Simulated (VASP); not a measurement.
Write the native input for VASP 6.6.1 that does the following.

* Task: electric field gradients
* Functional: LDA
* Potentials or basis: VASP PAW LDA potentials, release 64 (Cd, F)
* Cutoff: 520 eV
* k mesh: 8 × 8 × 8
* Occupations: fermi-dirac, width 0.02 eV
* Spin: no spin polarisation
* Dipole correction: no
* Further INCAR settings: ALGO = Normal; EDIFF = 1e-08; NBANDS = 20

The structure of CdF2 lies in POSCAR:

```
CdF2
1.0
    0.0000000000      2.6940000000      2.6401200000
    2.6940000000      0.0000000000      2.6401200000
    2.6940000000      2.6940000000      0.0000000000
Cd F
1 2
Direct
    0.0000000000      0.0000000000      0.0000000000
    0.2500000000      0.2500000000      0.2500000000
    0.7500000000      0.7500000000      0.7500000000
```

This cell differs from its parent crystal: zz strain of -2 %.

These files were run (other wordings do the same):

INCAR

```
SYSTEM = CdF2
PREC = Accurate ; ENCUT = 520
EDIFF = 1E-8 ; ISMEAR = -1
SIGMA = 0.02 ; LREAL = .FALSE.
LASPH = .TRUE. ; NELM = 60
ALGO = Normal ; ISIF = 2
LWAVE = .FALSE. ; LCHARG = .FALSE.
GGA = CA ; LEFG = .TRUE.
NBANDS = 20
```

KPOINTS

```
regular mesh
0
G
  8 8 8
  0 0 0
```

Potentials or basis: VASP PAW LDA potentials, release 64 (Cd, F).

Launch:

```console
$ cat potpaw_LDA.64/Cd/POTCAR potpaw_LDA.64/F/POTCAR > POTCAR
$ mpirun -np 1 vasp_std > vasp.out
```

It gave:

```
Pressure                                : -2.5 GPa
Band gap on the k mesh                  : 2.85 eV (least direct gap 3.30 eV)
Largest electric field gradient by atom : Cd +4.5; F -6.1 V/Å²
```

Caveat: the cell differs from its parent crystal (zz strain of -2 %); without QUAD_EFG the Cq values of the log hold for a quadrupole moment of 1 mb, not for the nuclei.

Run time: 24 s on 1 thread of AMD EPYC 9R45 96-Core Processor (Zen 5), on a shared host, peak memory 0.14 GiB.
